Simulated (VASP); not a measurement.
SbO5: relaxation of cell and atoms with PBE

The system is SbO5.

```
CELL_PARAMETERS angstrom
3.31549 0.00000 0.00000
-1.65774 2.87129 0.00000
0.00000 0.00000 10.14796
ATOMIC_POSITIONS crystal
Sb 0.00000 0.00000 0.00000
O 0.66667 0.33333 0.88112
O 0.00000 0.00000 0.56355
O 0.66667 0.33333 0.50000
O 0.00000 0.00000 0.43645
O 0.66667 0.33333 0.11888
```

The cell was generated, and may not be a known phase.

```yaml
Program: VASP 6.6.1
Task: relaxation of cell and atoms
Functional: PBE
Potentials_or_basis: VASP PAW PBE potentials, release 64 (Sb_d_GW, O)
Cutoff: 700 eV
k_mesh: 12 × 12 × 4
Occupations: gaussian, width 0.1 eV
Spin: no spin polarisation
Dipole_correction: no
Further_INCAR_settings: ALGO = Normal; EDIFF = 1e-07; IBRION = 2; EDIFFG = -0.01; NSW = 100; ISIF = 3
```

| Item | Value |
| --- | --- |
| Relaxed volume | 15.95 Å³/atom |
| Relaxed cell | a = 3.298 Å, b = 3.298 Å, c = 10.163 Å, α = 90.00°, β = 90.00°, γ = 120.00° |
| Space group after relaxing (to 0.1 Å) | P-6m2 (No. 187) |
| Energy gained by relaxing | 2.2 meV/atom |
| Ionic steps | 11 |
| Pressure after relaxing | 0.0 GPa |
| Largest force after relaxing | 0.009 eV/Å |
| Band gap on the k mesh | zero (an odd number of electrons rules out a gap without spin polarisation) |

Forces in eV/Å, atoms in the order of the input:
```
Sb   0.000  0.000  0.000
O    0.000  0.000  0.001
O    0.000  0.000  0.009
O    0.000  0.000  0.000
O    0.000  0.000 -0.009
O    0.000  0.000 -0.001
```

Stress tensor (GPa, compression positive):
```
-0.01  0.00  0.00
 0.00 -0.01  0.00
 0.00  0.00 -0.10
```

The path:
```csv
step,energy change (eV),largest force (eV/Å),pressure (GPa),volume (Å³)
1,0.0000,0.7820,0.38,96.61
2,0.0378,1.5028,-2.75,97.13
3,-0.0103,0.0376,-0.70,96.77
4,-0.0103,0.0397,-0.72,96.77
5,-0.0132,0.0131,-0.16,95.93
6,-0.0133,0.0229,0.03,95.76
7,-0.0133,0.0190,-0.10,95.81
8,-0.0133,0.0207,-0.05,95.78
9,-0.0133,0.0438,0.02,95.74
10,-0.0133,0.0189,-0.02,95.76
11,-0.0134,0.0092,-0.04,95.72
```

Final structure:
```
Sb O
1.0
     3.29778    0.00000    0.00000
    -1.64889    2.85596    0.00000
     0.00000    0.00000   10.16296
Sb O
1 5
Cartesian
  0.0000 0.0000 0.0000
  1.6489 0.9520 8.9546
  0.0000 0.0000 5.7422
  1.6489 0.9520 5.0815
  0.0000 0.0000 4.4207
  1.6489 0.9520 1.2083
```

Levels at points of the mesh, in eV from the Fermi level:
```csv
k point,band 20,band 21,band 22,band 23,band 24,band 25,band 26,band 27
"(0.00, 0.00, 0.00)",-1.58,-1.34,-0.50,-0.50,0.06,0.06,2.04,5.54
"(0.50, 0.00, 0.00)",-1.08,-0.50,-0.20,-0.12,0.79,1.40,2.10,5.20
"(0.00, 0.00, 0.50)",-1.52,-1.37,-0.50,-0.50,0.06,0.06,2.06,5.54
"(0.50, 0.00, 0.50)",-1.09,-0.49,-0.20,-0.12,0.79,1.40,2.09,5.22
```

Run time: 17 min on 1 thread of Intel(R) Xeon(R) 6975P-C (Granite Rapids) (shared host), peak memory 0.47 GiB.

Caveat: spin-orbit coupling is left out, which moves the levels of the heavy elements; an odd number of electrons without spin polarisation forces a metal; a magnetic or distorted state may lie lower.
